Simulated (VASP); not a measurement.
# Ni (Fm-3m) in VASP: further runs

Runs on Ni. Level: r2SCAN. Tasks: single point.

Program: VASP 6.6.1. These are calculated values, not measurements. Logs are shortened: lines on timing, memory, paths and dates and some standing lists are left out, and cuts for length are marked.

## Step 1: The cell of the first run

Symmetry: Fm-3m, No. 225, cubic system. The conventional cell has a = 3.542 Å, b = 3.542 Å, c = 3.542 Å, α = 90.00°, β = 90.00°, γ = 90.00°. Within 3.3 Å of Ni (site symmetry m-3m) lie 12 Ni at 2.50 Å.

## Step 2: Single point, r2SCAN

Contents of POSCAR:

```
Ni
1.0
    0.0000000000      1.7710500000      1.7710500000
    1.7710500000      0.0000000000      1.7710500000
    1.7710500000      1.7710500000      0.0000000000
Ni
1
Direct
    0.0000000000      0.0000000000      0.0000000000
```

Contents of INCAR.step1:

```
SYSTEM = Ni
PREC = Accurate
ENCUT = 520
ISMEAR = 0
SIGMA = 0.05
LREAL = .FALSE.
LASPH = .TRUE.
NELM = 60
NBANDS = 11
GGA = PE
ALGO = Normal
EDIFF = 1E-4
LWAVE = .TRUE.
LCHARG = .FALSE.
```

Contents of INCAR.step2:

```
SYSTEM = Ni
PREC = Accurate
ENCUT = 520
EDIFF = 1E-6
ISMEAR = 0
SIGMA = 0.05
LREAL = .FALSE.
LASPH = .TRUE.
NELM = 60
ALGO = Normal
ISIF = 2
LWAVE = .FALSE.
LCHARG = .FALSE.
METAGGA = R2SCAN
LMIXTAU = .TRUE.
NBANDS = 11
ISTART = 1
```

Contents of KPOINTS:

```
Automatic mesh
0
G
  13 13 13
  0 0 0
```

Potentials or basis: VASP PAW PBE potentials, release 64 (Ni).

On the command line:

```sh
cat potpaw_PBE.64/Ni/POTCAR > POTCAR
cp INCAR.step1 INCAR
mpirun -np 1 vasp_std > vasp.out
cp INCAR.step2 INCAR
mpirun -np 1 vasp_std > vasp.out
```

OUTCAR:

```text
SYSTEM = Ni
   PREC = Accurate
   ENCUT = 520
   EDIFF = 1E-6
   ISMEAR = 0
   LREAL = .FALSE.
   LASPH = .TRUE.
   NELM = 60
   ISIF = 2
   METAGGA = R2SCAN
   ISTART = 1

 ion  position               nearest neighbor table
   1  0.000  0.000  0.000-

  LATTYP: Found a face centered cubic cell.
 ALAT       =     3.5421000000

  Lattice vectors:

 A1 = (   0.0000000000,   1.7710500000,   1.7710500000)
 A2 = (   1.7710500000,   0.0000000000,   1.7710500000)
 A3 = (   1.7710500000,   1.7710500000,   0.0000000000)

Analysis of symmetry for initial positions (statically):
=====================================================================
 Subroutine PRICEL returns:
 Original cell was already a primitive cell.

 Routine SETGRP: Setting up the symmetry group for a
 face centered cubic supercell.

 Subroutine GETGRP returns: Found 48 space group operations
[... 9 lines left out ...]

 Routine SETGRP: Setting up the symmetry group for a
 face centered cubic supercell.

 Subroutine GETGRP returns: Found 48 space group operations
[... 11 lines left out ...]
                                     Primitive cell

  volume of cell :      11.1102

  direct lattice vectors                    reciprocal lattice vectors
     0.000000000  1.771050000  1.771050000    -0.282318399  0.282318399  0.282318399
     1.771050000  0.000000000  1.771050000     0.282318399 -0.282318399  0.282318399
     1.771050000  1.771050000  0.000000000     0.282318399  0.282318399 -0.282318399

  length of vectors
     2.504642930  2.504642930  2.504642930     0.488989810  0.488989810  0.488989810

  position of ions in fractional coordinates (direct lattice)
     0.000000000  0.000000000  0.000000000

  ion indices of the primitive-cell ions
   primitive index   ion index
                 1           1

----------------------------------------------------------------------------------------

 KPOINTS: Automatic mesh

Automatic generation of k-mesh.
 Grid dimensions read from file:
 generate k-points for:   13   13   13

 Generating k-lattice:

  Cartesian coordinates                     Fractional coordinates (reciprocal lattice)
    -0.021716800  0.021716800  0.021716800     0.076923077  0.000000000  0.000000000
     0.021716800 -0.021716800  0.021716800     0.000000000  0.076923077  0.000000000
     0.021716800  0.021716800 -0.021716800     0.000000000  0.000000000  0.076923077

  Length of vectors
     0.037614601  0.037614601  0.037614601

  Shift w.r.t. Gamma in fractional coordinates (k-lattice)
     0.000000000  0.000000000  0.000000000

 Subroutine IBZKPT returns following result:
 ===========================================

 Found     84 irreducible k-points:

 Following reciprocal coordinates:
            Coordinates               Weight
  0.000000  0.000000  0.000000      1.000000
  0.076923  0.000000  0.000000      8.000000
  0.153846  0.000000  0.000000      8.000000
  0.230769  0.000000  0.000000      8.000000
  0.307692  0.000000  0.000000      8.000000
  0.384615  0.000000  0.000000      8.000000
[... 16 lines left out ...]
  0.384615  0.153846  0.000000     24.000000
  0.461538  0.153846  0.000000     24.000000
 [... further k-points ...]
   k-points           NKPTS =     84   k-points in BZ     NKDIM =     84   number of bands    NBANDS=     11
   number of dos      NEDOS =    301   number of ions     NIONS =      1
   total plane-waves  NPLWV =   8000
   dimension x,y,z NGX =    20 NGY =   20 NGZ =   20
   dimension x,y,z NGXF=    40 NGYF=   40 NGZF=   40
   ions per type =               1
   NGX,Y,Z   is equivalent  to a cutoff of  13.28, 13.28, 13.28 a.u.
   NGXF,Y,Z  is equivalent  to a cutoff of  26.55, 26.55, 26.55 a.u.
 SYSTEM =  Ni
   PREC   = accura    normal or accurate (medium, high low for compatibility)
   ISTART =      1    job   : 0-new  1-cont  2-samecut
   ICHARG =      0    charge: 1-file 2-atom 10-const
   ISPIN  =      1    spin polarized calculation?
   LNONCOLLINEAR =      F non collinear calculations
   LSORBIT =      F    spin-orbit coupling
   LASPH  =      T    aspherical Exc in radial PAW
   ENCUT  =  520.0 eV  38.22 Ry    6.18 a.u.   4.66  4.66  4.66*2*pi/ulx,y,z
   NELM   =     60;   NELMIN=  2; NELMDL=  0     # of ELM steps
   EDIFF  = 0.1E-05   stopping-criterion for ELM
   LREAL  =      F    real-space projection
   EDIFFG = 0.1E-04   stopping-criterion for IOM
   NSW    =      0    number of steps for IOM
   IBRION =     -1    ionic relax: 0-MD 1-quasi-New 2-CG
   NFREE  =      0    steps in history (QN), initial steepest desc. (CG)
   ISIF   =      2    stress and relaxation
   ISYM   =      2    0-nonsym 1-usesym 2-fastsym
   POTIM  = 0.5000    time-step for ionic-motion
   TEBEG  =    0.0;   TEEND  =   0.0 temperature during run
   PSTRESS=    0.0 pullay stress
   NELECT =      10.0000    total number of electrons
   NUPDOWN=      -1.0000    fix difference up-down
   EMIN   =  10.00;   EMAX   =-10.00  energy-range for DOS
   EFERMI =   0.00;   METHOD = LEGACY
   ISMEAR =     0;   SIGMA  =   0.05  broadening in eV -4-tet -1-fermi 0-gaus
   EFERMI_NEDOS =   21; number of points for ismear=-14 and -15
   IALGO  =     38    algorithm
   IMIX   =      4    mixing-type and parameters
     AMIX     =   0.40;   BMIX     =  1.00
     AMIX_MAG =   1.60;   BMIX_MAG =  1.00
  volume/ion in A,a.u.               =      11.11        74.98
  Fermi-wavevector in a.u.,A,eV,Ry     =   1.580644  2.986984 33.993269  2.498435
  Thomas-Fermi vector in A             =   2.680840
   LORBIT       =      0    0 simple, 1 ext, 2 COOP (PROOUT), +10 PAW based schemes
   METAGGA = R2SCAN    functional components
   LHFCALC =     F    Hartree Fock is set to
   AEXX    =    0.0000 exact exchange contribution
   IVDW    =     0    specifies the selected vdW correction
   LEPSILON=     F    determine dielectric tensor
   LRPA    =     F    only Hartree local field effects (RPA)
 non-spin polarized calculation
 Gauss-broadening in eV      SIGMA  =   0.05
  energy-cutoff  :      520.00
  volume of cell :       11.11
 maximum number of plane-waves:       310
   NGX =  9   NGY =  9   NGZ =  9

 number of electron      10.0000009 magnetization

 Free energy of the ion-electron system (eV)
  ---------------------------------------------------
  ext. energy  EPLUGINS =         0.00000000
  ---------------------------------------------------
  free energy    TOTEN  =       -11.79614869 eV

  energy without entropy =      -11.79144232  energy(sigma->0) =      -11.79379550

 E-fermi :   8.6806     XC(G=0): -14.2069

 val. band max:        8.6699012623   @ k =   0.4615   0.1538   0.0000
 cond. band min:       8.6917652622   @ k =  -0.3077   0.3846   0.1538
 fundamental gap:      0.0218639999
 Fermi energy:         8.6805833814

 k-point     1 :       0.0000    0.0000    0.0000
  band No.  band energies     occupation
      1      -0.3241      2.00000
      2       6.8704      2.00000
      3       6.8704      2.00000
      4       6.8704      2.00000
      5       7.8708      2.00000
      6       7.8708      2.00000
      7      33.2451      0.00000
      8      37.4048      0.00000
      9      37.4048      0.00000
     10      37.4048      0.00000
     11      40.0941      0.00000

 k-point     2 :       0.0769    0.0000    0.0000
  band No.  band energies     occupation
      1      -0.0876      2.00000
      2       6.8071      2.00000
      3       6.9214      2.00000
      4       6.9214      2.00000
      5       7.8501      2.00000
      6       7.8501      2.00000
      7      32.3109      0.00000
      8      35.0959      0.00000
      9      36.8181      0.00000
     10      36.8181      0.00000
     11      40.9498      0.00000

 k-point     3 :       0.1538    0.0000    0.0000
  band No.  band energies     occupation
      1       0.6029      2.00000
      2       6.6502      2.00000
      3       7.0282      2.00000
      4       7.0282      2.00000
      5       7.8324      2.00000
      6       7.8324      2.00000
      7      28.7678      0.00000
      8      34.1601      0.00000
      9      35.9231      0.00000
     10      35.9232      0.00000
     11      41.5213      0.00000

 k-point     4 :       0.2308    0.0000    0.0000
  band No.  band energies     occupation
      1       1.6741      2.00000
      2       6.5011      2.00000
      3       7.0598      2.00000
      4       7.0598      2.00000
      5       7.9401      2.00000
      6       7.9401      2.00000
      7      24.7290      0.00000
      8      33.5616      0.00000
      9      35.2095      0.00000
     10      35.2095      0.00000
     11      41.2295      0.00000

 k-point     5 :       0.3077    0.0000    0.0000
  band No.  band energies     occupation
      1       2.9220      2.00000
      2       6.5701      2.00000
      3       6.9721      2.00000
      4       6.9721      2.00000
      5       8.1943      2.00000
      6       8.1943      2.00000
      7      20.9271      0.00000
      8      32.8284      0.00000
      9      34.7384      0.00000
     10      34.7384      0.00000
     11      39.4378      0.00000
[... 211 lines left out ...]
 k-point    21 :       0.2308    0.1538    0.0000
  band No.  band energies     occupation
      1       1.6897      2.00000
      2       6.2459      2.00000
      3       7.1851      2.00000
      4       7.3514      2.00000
      5       7.6038      2.00000
      6       8.1182      2.00000
      7      28.0030      0.00000
      8      30.9451      0.00000
      9      31.6334      0.00000
     10      33.8027      0.00000
     11      38.1743      0.00000

 k-point    22 :       0.3077    0.1538    0.0000
  band No.  band energies     occupation
      1       2.7777      2.00000
      2       6.0936      2.00000
      3       6.9441      2.00000
      4       7.3689      2.00000
      5       8.0767      2.00000
      6       8.3152      2.00000
      7      24.0174      0.00000
      8      30.1350      0.00000
      9      30.7077      0.00000
     10      33.3719      0.00000
     11      39.3976      0.00000

 k-point    23 :       0.3846    0.1538    0.0000
  band No.  band energies     occupation
      1       3.8927      2.00000
      2       6.1026      2.00000
      3       6.7465      2.00000
      4       7.2829      2.00000
      5       8.5411      1.99992
      6       8.8180      0.00010
      7      20.3114      0.00000
      8      29.4797      0.00000
      9      29.8099      0.00000
     10      32.5658      0.00000
     11      42.2196      0.00000

 k-point    24 :       0.4615    0.1538    0.0000
  band No.  band energies     occupation
      1       4.5706      2.00000
      2       6.2578      2.00000
      3       6.7994      2.00000
      4       7.1763      2.00000
      5       8.6699      1.23745
      6       9.9525      0.00000
      7      17.1021      0.00000
      8      28.1993      0.00000
      9      30.0152      0.00000
     10      32.1603      0.00000
     11      42.3637      0.00000

 [... further k-points ...]
[... 5 lines left out ...]
  --------------------------------------------------------------------------------------
  -------------------------------------------------------------------------------------
  Total       -0.8769677     -0.8769677     -0.8769677      0.0000000      0.0000000      0.0000000
  in kB     -126.4653957   -126.4653957   -126.4653957      0.0000000      0.0000000      0.0000000
  external PRESSURE =    -126.4653957 kB  Pullay stress =       0.0000000 kB

 VOLUME and BASIS-vectors are now :
 -----------------------------------------------------------------------------
  energy-cutoff  :      520.00
  volume of cell :       11.11
      direct lattice vectors                 reciprocal lattice vectors
     0.000000000  1.771050000  1.771050000    -0.282318399  0.282318399  0.282318399
     1.771050000  0.000000000  1.771050000     0.282318399 -0.282318399  0.282318399
     1.771050000  1.771050000  0.000000000     0.282318399  0.282318399 -0.282318399

 POSITION                                       TOTAL-FORCE (eV/Angst)
 -----------------------------------------------------------------------------------
      0.00000      0.00000      0.00000         0.000000     -0.000000      0.000000
 -----------------------------------------------------------------------------------
    total drift:                                0.000000      0.000000      0.000000

  FREE ENERGIE OF THE ION-ELECTRON SYSTEM (eV)
  ---------------------------------------------------
  free  energy   TOTEN  =       -11.7961486854 eV

  energy  without entropy=      -11.7914423178  energy(sigma->0) =      -11.79379550
```

Wall time 22 s (1 thread of Intel Xeon 6975P-C (Granite Rapids), shared host); peak memory 0.13 GiB.

What came out:

```yaml
Free_energy: -11.7961 eV
Pressure: -12.6 GPa
Band_gap_on_the_k_mesh: zero (band 5 reaches 8.84 eV, above the bottom of band 6 at 7.83 eV)
```

Caveat: the PAW data sets were made with another functional, which shifts forces and pressure a little; the run has no spin polarisation. Spin polarisation is off, so any magnetic state and its effect on volume and gap are missing.

## Step 3: Single point, r2SCAN

POSCAR is that of step 2.

Contents of INCAR.step1:

```
ALGO = Normal
EDIFF = 1E-4
ENCUT = 520
GGA = PE
ISMEAR = -1
LASPH = T
LCHARG = F
LREAL = F
LWAVE = T
NBANDS = 11
NELM = 100
PREC = Accurate
SIGMA = 5E-4
```

Contents of INCAR.step2:

```
ALGO = Normal
EDIFF = 1E-7
ENCUT = 520
ISIF = 2
ISMEAR = -1
ISTART = 1
LASPH = T
LCHARG = F
LMIXTAU = T
LREAL = F
LWAVE = F
METAGGA = R2SCAN
NBANDS = 11
NELM = 100
PREC = Accurate
SIGMA = 5E-4
```

Contents of KPOINTS:

```
k-points
0
Gamma
  13 13 13
```

Potentials or basis: VASP PAW PBE potentials, release 64 (Ni).

On the command line:

```sh
cat potpaw_PBE.64/Ni/POTCAR > POTCAR
cp INCAR.step1 INCAR
mpirun -np 1 vasp_std > vasp.out
cp INCAR.step2 INCAR
mpirun -np 1 vasp_std > vasp.out
```

Wall time 26 s (1 thread of Intel Xeon 6975P-C (Granite Rapids), shared host); peak memory 0.13 GiB.

It converged, with:

```
Free energy            : -11.7937 eV
Pressure               : -12.7 GPa
Band gap on the k mesh : zero (band 5 reaches 8.84 eV, above the bottom of band 6 at 7.83 eV)
```

Levels at points of the mesh, in eV from the Fermi level:
| k point | band 1 | band 2 | band 3 | band 4 | band 5 | band 6 | band 7 | band 8 | band 9 | band 10 |
| --- | --- | --- | --- | --- | --- | --- | --- | --- | --- | --- |
| (0.00, 0.00, 0.00) | -9.02 | -1.82 | -1.82 | -1.82 | -0.82 | -0.82 | 24.55 | 28.71 | 28.71 | 28.71 |

Caveat: the PAW data sets were made with another functional, which shifts forces and pressure a little; the run has no spin polarisation. Spin polarisation is off, so any magnetic state and its effect on volume and gap are missing.
